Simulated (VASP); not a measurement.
Li: single point with LDA

Li:

```
Li
1.0
     0.00000    2.04500    2.04500
     2.04500    0.00000    2.04500
     2.04500    2.04500    0.00000
Li
1
Direct
  0.00000 0.00000 0.00000
```

This isn't the form of Li at room conditions, which is bcc.

| Property | Result |
| --- | --- |
| Program | VASP 6.6.1 |
| Task | single point |
| Functional | LDA |
| Potentials or basis | VASP PAW LDA potentials, release 64 (Li_sv) |
| Cutoff | 750 eV |
| k mesh | 18 × 18 × 18 |
| Occupations | gaussian, width 0.1 eV |
| Spin | no spin polarisation |

The pressure is 1.6 GPa and the band gap on the k mesh is zero (an odd number of electrons rules out a gap without spin polarisation).

Levels at points of the mesh, in eV from the Fermi level:
| k point | band 1 | band 2 | band 3 | band 4 | band 5 | band 6 |
| --- | --- | --- | --- | --- | --- | --- |
| (0.00, 0.00, 0.00) | -45.35 | -3.71 | 15.91 | 15.91 | 15.91 | 20.33 |
| (0.50, 0.00, 0.00) | -45.31 | -0.11 | 3.56 | 13.99 | 13.99 | 18.48 |
| (0.50, 0.50, 0.00) | -45.30 | 1.61 | 5.41 | 9.31 | 9.31 | 11.84 |

It took 59 s on 1 thread of Intel(R) Xeon(R) Processor (Emerald Rapids) (shared host), peak memory 0.15 GiB.
